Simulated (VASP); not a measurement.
# HgTe in VASP: single point with PBEsol

Aim: the single point of HgTe with PBEsol.

Program: VASP 6.6.1. These are calculated values, not measurements. Logs are shortened: lines on timing, memory, paths and dates and some standing lists are left out, and cuts for length are marked.

### 1 The cell of the first run

The cell holds a slab with vacuum, 4 atoms: a = 4.546 Å, b = 4.546 Å, c = 16.640 Å, α = 90.00°, β = 90.00°, γ = 60.00°.

### 2 Single point, PBEsol

INCAR reads:

```
ALGO     = Normal         # electronic algorithm
DIPOL    = 0.5 0.5 0.500
EDIFF    = 1E-6           # SCF threshold, eV
EFIELD   = 0.1          
ENCUT    = 400            # plane-wave cutoff, eV
GGA      = PS             # functional
GGA_COMPAT= False        
IDIPOL   = 3            
ISIF     = 2              # what is computed and relaxed
ISMEAR   = 1              # smearing method
LASPH    = True           # aspherical terms in the spheres
LCHARG   = False          # write CHGCAR
LDIPOL   = True         
LREAL    = False          # projectors in reciprocal space
LWAVE    = False          # write WAVECAR
NBANDS   = 26             # bands
NELM     = 120            # most SCF steps
NELMDL   = -8           
PREC     = Accurate       # precision mode
SIGMA    = 0.05           # smearing width, eV
```

KPOINTS reads:

```
k-points
0
Gamma
  4 4 1
```

POSCAR reads:

```
HgTe
1.0
    4.5459894962      0.0000000000      0.0000000000
    2.2729947481      3.9369423891      0.0000000000
    0.0000000000      0.0000000000     16.6397311008
Hg Te
2 2
Direct
    0.0000000000      0.0000000000      0.3605827500
    0.3333333333      0.3333333333      0.5836503500
    0.3333333333      0.3333333333      0.4163496500
    0.6666666667      0.6666666667      0.6394172500
```

Potentials or basis: VASP PAW PBE potentials, release 64 (Hg, Te).

On the command line:

```
cat potpaw_PBE.64/Hg/POTCAR potpaw_PBE.64/Te/POTCAR > POTCAR
mpirun -np 1 vasp_std > vasp.out
```

OUTCAR:

```text
EDIFF = 1E-6
   ENCUT = 400
   GGA = PS
   ISIF = 2
   ISMEAR = 1
   LASPH = True
   LREAL = False
   NELM = 120
   NELMDL = -8
   PREC = Accurate

 ion  position               nearest neighbor table
   1  0.000  0.000  0.361-   3 2.78   3 2.78   3 2.78
   2  0.333  0.333  0.584-   4 2.78   4 2.78   3 2.78   4 2.78
   3  0.333  0.333  0.416-   1 2.78   1 2.78   1 2.78   2 2.78
   4  0.667  0.667  0.639-   2 2.78   2 2.78   2 2.78

  LATTYP: Found a hexagonal cell.
 ALAT       =     4.5459894962
 C/A-ratio  =     3.6603100633

  Lattice vectors:

 A1 = (  -2.2729947481,  -3.9369423891,   0.0000000000)
 A2 = (   4.5459894962,   0.0000000000,   0.0000000000)
 A3 = (   0.0000000000,   0.0000000000,  16.6397311008)

Analysis of symmetry for initial positions (statically):
=====================================================================
 Subroutine PRICEL returns:
 Original cell was already a primitive cell.

 Routine SETGRP: Setting up the symmetry group for a
 hexagonal supercell.

 Subroutine GETGRP returns: Found  6 space group operations
 (whereof  6 operations were pure point group operations)
 out of a pool of 24 trial point group operations.

The static configuration has the point symmetry C_3v.

Analysis of symmetry for dynamics (positions and initial velocities):
=====================================================================
 An external electric field (EFIELD) may reduce the allowed symmetry operations
 Subroutine PRICEL returns:
 Original cell was already a primitive cell.

 Routine SETGRP: Setting up the symmetry group for a
 hexagonal supercell.

 Subroutine GETGRP returns: Found  6 space group operations
 (whereof  6 operations were pure point group operations)
 out of a pool of 24 trial point group operations.

The dynamic configuration has the point symmetry C_3v.

 Subroutine INISYM returns: Found  6 space group operations
 (whereof  6 operations are pure point group operations),
 and found     1 'primitive' translations

----------------------------------------------------------------------------------------

                                     Primitive cell

  volume of cell :     297.8062

  direct lattice vectors                    reciprocal lattice vectors
     4.545989496  0.000000000  0.000000000     0.219974111 -0.127002112  0.000000000
     2.272994748  3.936942389  0.000000000     0.000000000  0.254004225  0.000000000
     0.000000000  0.000000000 16.639731101     0.000000000  0.000000000  0.060097125

  length of vectors
     4.545989496  4.545989496 16.639731101     0.254004225  0.254004225  0.060097125

  position of ions in fractional coordinates (direct lattice)
     0.000000000  0.000000000  0.360582750
     0.333333333  0.333333333  0.583650350
     0.333333333  0.333333333  0.416349650
     0.666666667  0.666666667  0.639417250

  ion indices of the primitive-cell ions
   primitive index   ion index
                 1           1
                 2           2
                 3           3
                 4           4

----------------------------------------------------------------------------------------

 KPOINTS: k-points

Automatic generation of k-mesh.
 Grid dimensions read from file:
 generate k-points for:    4    4    1

 Generating k-lattice:

  Cartesian coordinates                     Fractional coordinates (reciprocal lattice)
     0.054993528 -0.031750528  0.000000000     0.250000000  0.000000000  0.000000000
     0.000000000  0.063501056  0.000000000     0.000000000  0.250000000  0.000000000
     0.000000000  0.000000000  0.060097125     0.000000000  0.000000000  1.000000000

  Length of vectors
     0.063501056  0.063501056  0.060097125

  Shift w.r.t. Gamma in fractional coordinates (k-lattice)
     0.000000000  0.000000000  0.000000000

 Subroutine IBZKPT returns following result:
 ===========================================

 Found      4 irreducible k-points:

 Following reciprocal coordinates:
            Coordinates               Weight
  0.000000  0.000000  0.000000      1.000000
  0.250000  0.000000  0.000000      6.000000
  0.500000  0.000000  0.000000      3.000000
  0.500000  0.250000  0.000000      6.000000
   k-points           NKPTS =      4   k-points in BZ     NKDIM =      4   number of bands    NBANDS=     26
   number of dos      NEDOS =    301   number of ions     NIONS =      4
   total plane-waves  NPLWV = 100800
   dimension x,y,z NGX =    30 NGY =   30 NGZ =  112
   dimension x,y,z NGXF=    60 NGYF=   60 NGZF=  224
   ions per type =               2   2
   NGX,Y,Z   is equivalent  to a cutoff of  10.97, 10.97, 11.19 a.u.
   NGXF,Y,Z  is equivalent  to a cutoff of  21.94, 21.94, 22.38 a.u.
 SYSTEM =  unknown system
   PREC   = accura    normal or accurate (medium, high low for compatibility)
   ISTART =      0    job   : 0-new  1-cont  2-samecut
   ICHARG =      2    charge: 1-file 2-atom 10-const
   ISPIN  =      1    spin polarized calculation?
   LNONCOLLINEAR =      F non collinear calculations
   LSORBIT =      F    spin-orbit coupling
   LASPH  =      T    aspherical Exc in radial PAW
   ENCUT  =  400.0 eV  29.40 Ry    5.42 a.u.   7.41  7.41 27.14*2*pi/ulx,y,z
   NELM   =    120;   NELMIN=  2; NELMDL= -8     # of ELM steps
   EDIFF  = 0.1E-05   stopping-criterion for ELM
   LREAL  =      F    real-space projection
   EDIFFG = 0.1E-04   stopping-criterion for IOM
   NSW    =      0    number of steps for IOM
   IBRION =     -1    ionic relax: 0-MD 1-quasi-New 2-CG
   NFREE  =      0    steps in history (QN), initial steepest desc. (CG)
   ISIF   =      2    stress and relaxation
   ISYM   =      2    0-nonsym 1-usesym 2-fastsym
   POTIM  = 0.5000    time-step for ionic-motion
   TEBEG  =    0.0;   TEEND  =   0.0 temperature during run
   PSTRESS=    0.0 pullay stress
   NELECT =      36.0000    total number of electrons
   NUPDOWN=      -1.0000    fix difference up-down
   EMIN   =  10.00;   EMAX   =-10.00  energy-range for DOS
   EFERMI =   0.00;   METHOD = LEGACY
   ISMEAR =     1;   SIGMA  =   0.05  broadening in eV -4-tet -1-fermi 0-gaus
   EFERMI_NEDOS =   21; number of points for ismear=-14 and -15
   IALGO  =     38    algorithm
   IMIX   =      4    mixing-type and parameters
     AMIX     =   0.40;   BMIX     =  1.00
     AMIX_MAG =   1.60;   BMIX_MAG =  1.00
  volume/ion in A,a.u.               =      74.45       502.42
  Fermi-wavevector in a.u.,A,eV,Ry     =   0.809464  1.529666  8.914980  0.655233
  Thomas-Fermi vector in A             =   1.918460
   LORBIT       =      0    0 simple, 1 ext, 2 COOP (PROOUT), +10 PAW based schemes
   GGA     = PS    functional components
   LHFCALC =     F    Hartree Fock is set to
   AEXX    =    0.0000 exact exchange contribution
   IVDW    =     0    specifies the selected vdW correction
   LEPSILON=     F    determine dielectric tensor
   LRPA    =     F    only Hartree local field effects (RPA)
 non-spin polarized calculation
 Methfessel and Paxton  Order N= 1 SIGMA  =   0.05
  energy-cutoff  :      400.00
  volume of cell :      297.81
 maximum number of plane-waves:      5437
 NGX is ok and might be reduce to    30

 dipolmoment           0.000000      0.000000     -0.000017 electrons x Angstroem

 number of electron      35.9999996 magnetization

 dipolmoment           0.000000      0.000000      0.236840 electrons x Angstroem

 Free energy of the ion-electron system (eV)
  ---------------------------------------------------
  ext. energy  EPLUGINS =         0.00000000
  ---------------------------------------------------
  free energy    TOTEN  =        -7.74288184 eV

  energy without entropy =       -7.74159831  energy(sigma->0) =       -7.74245400

 E-fermi :  -0.9206     XC(G=0):  -4.6705

 val. band max:       -0.9462027637   @ k =   0.0000   0.0000   0.0000
 cond. band min:      -0.9047965406   @ k =   0.0000   0.0000   0.0000
 fundamental gap:      0.0414062230
 Fermi energy:        -0.9206014268

 k-point     1 :       0.0000    0.0000    0.0000
  band No.  band energies     occupation
      1     -13.3998      2.00000
      2     -12.1139      2.00000
      3      -8.8400      2.00000
      4      -8.8400      2.00000
      5      -8.5455      2.00000
      6      -8.3173      2.00000
      7      -8.3173      2.00000
      8      -8.1219      2.00000
      9      -8.1219      2.00000
     10      -7.8667      2.00000
     11      -7.7141      2.00000
     12      -7.7141      2.00000
     13      -5.6193      2.00000
     14      -3.2081      2.00000
     15      -2.0998      2.00000
     16      -2.0998      2.00000
     17      -0.9462      1.75326
     18      -0.9462      1.75326
     19      -0.9048      0.49347
     20      -0.2171     -0.00000
     21       1.2425      0.00000
     22       3.2067      0.00000
     23       3.2067      0.00000
     24       3.2373      0.00000
     25       3.8404      0.00000
     26       4.0752      0.00000

 k-point     2 :       0.2500    0.0000    0.0000
  band No.  band energies     occupation
      1     -13.1953      2.00000
      2     -11.9031      2.00000
      3      -8.7479      2.00000
      4      -8.7427      2.00000
      5      -8.4937      2.00000
      6      -8.3148      2.00000
      7      -8.3060      2.00000
      8      -8.0590      2.00000
      9      -8.0416      2.00000
     10      -7.8186      2.00000
     11      -7.6972      2.00000
     12      -7.6865      2.00000
     13      -5.7967      2.00000
     14      -4.6953      2.00000
     15      -3.3167      2.00000
     16      -2.7702      2.00000
     17      -2.0303      2.00000
     18      -1.6101      2.00000
     19      -0.4727     -0.00000
     20       1.1529      0.00000
     21       1.6319      0.00000
     22       2.8876      0.00000
     23       3.5060      0.00000
     24       3.9659      0.00000
     25       4.1331      0.00000
     26       4.3886      0.00000

 k-point     3 :       0.5000    0.0000    0.0000
  band No.  band energies     occupation
      1     -12.9746      2.00000
      2     -11.6782      2.00000
      3      -8.6512      2.00000
      4      -8.6268      2.00000
      5      -8.3304      2.00000
      6      -8.2951      2.00000
      7      -8.2584      2.00000
      8      -7.9782      2.00000
      9      -7.9059      2.00000
     10      -7.6974      2.00000
     11      -7.6517      2.00000
     12      -7.3948      2.00000
     13      -6.7002      2.00000
     14      -6.2388      2.00000
     15      -3.4863      2.00000
     16      -3.3219      2.00000
     17      -2.2470      2.00000
     18      -2.1572      2.00000
     19      -0.6327     -0.00000
     20       1.0866      0.00000
     21       1.2686      0.00000
     22       2.7846      0.00000
     23       4.0842      0.00000
     24       4.5383      0.00000
     25       4.9849      0.00000
     26       5.3703      0.00000

 k-point     4 :       0.5000    0.2500    0.0000
  band No.  band energies     occupation
      1     -12.9767      2.00000
      2     -11.6800      2.00000
      3      -8.6691      2.00000
      4      -8.5061      2.00000
      5      -8.4722      2.00000
      6      -8.3104      2.00000
      7      -8.2346      2.00000
      8      -8.0275      2.00000
      9      -7.8380      2.00000
     10      -7.7676      2.00000
     11      -7.6835      2.00000
     12      -7.3619      2.00000
     13      -6.5761      2.00000
     14      -5.9129      2.00000
     15      -3.9881      2.00000
     16      -3.3237      2.00000
     17      -3.0860      2.00000
     18      -1.8693      2.00000
     19      -0.4089     -0.00000
     20       1.7090      0.00000
     21       2.6855      0.00000
     22       3.1987      0.00000
     23       3.6659      0.00000
     24       4.2114      0.00000
     25       4.4786      0.00000
     26       4.9202      0.00000

------------------------ aborting loop because EDIFF is reached ----------------------------------------

 vacuum level on the upper side and lower side of the slab       (xc-potential included)         0.168        -0.501

  FORCE on cell =-STRESS in cart. coord.  units (eV):
  Direction    XX          YY          ZZ          XY          YZ          ZX
  --------------------------------------------------------------------------------------
  -------------------------------------------------------------------------------------
  Total        0.8678120      0.8678120      0.9678670     -0.0000000      0.0000000      0.0000000
  in kB        4.6687698      4.6687698      5.2070587     -0.0000000      0.0000000      0.0000000
  external PRESSURE =       4.8481995 kB  Pullay stress =       0.0000000 kB

 VOLUME and BASIS-vectors are now :
 -----------------------------------------------------------------------------
  energy-cutoff  :      400.00
  volume of cell :      297.81
      direct lattice vectors                 reciprocal lattice vectors
     4.545989496  0.000000000  0.000000000     0.219974111 -0.127002112  0.000000000
     2.272994748  3.936942389  0.000000000     0.000000000  0.254004225  0.000000000
     0.000000000  0.000000000 16.639731101     0.000000000  0.000000000  0.060097125

 POSITION                                       TOTAL-FORCE (eV/Angst)
 -----------------------------------------------------------------------------------
      0.00000      0.00000      6.00000        -0.000000     -0.000000      0.495791
      2.27299      1.31231      9.71178        -0.000000     -0.000000      0.625989
      2.27299      1.31231      6.92795         0.000000      0.000000     -1.049353
      4.54599      2.62463     10.63973        -0.000000     -0.000000     -0.072427
 -----------------------------------------------------------------------------------
    total drift:                                0.000001      0.000000      0.000274

  FREE ENERGIE OF THE ION-ELECTRON SYSTEM (eV)
  ---------------------------------------------------
  free  energy   TOTEN  =        -7.7428818424 eV

  energy  without entropy=       -7.7415983126  energy(sigma->0) =       -7.74245400

 vacuum level on the upper side and lower side of the slab         3.659         2.884
```

Wall time 42 s (1 thread of Intel Xeon 8481C, shared host); peak memory 0.3 GiB.

Results:

```yaml
Free_energy: -7.7429 eV
Largest_force: 1.049 eV/Å
Band_gap_on_the_k_mesh: 0.04 eV
```

Forces on the atoms (eV/Å):
```
Hg   0.000  0.000  0.496
Hg   0.000  0.000  0.626
Te   0.000  0.000 -1.049
Te   0.000  0.000 -0.072
```

Caveat: the PAW data sets were made with another functional, which shifts forces and pressure a little; spin-orbit coupling is left out, which moves the levels of the heavy elements.
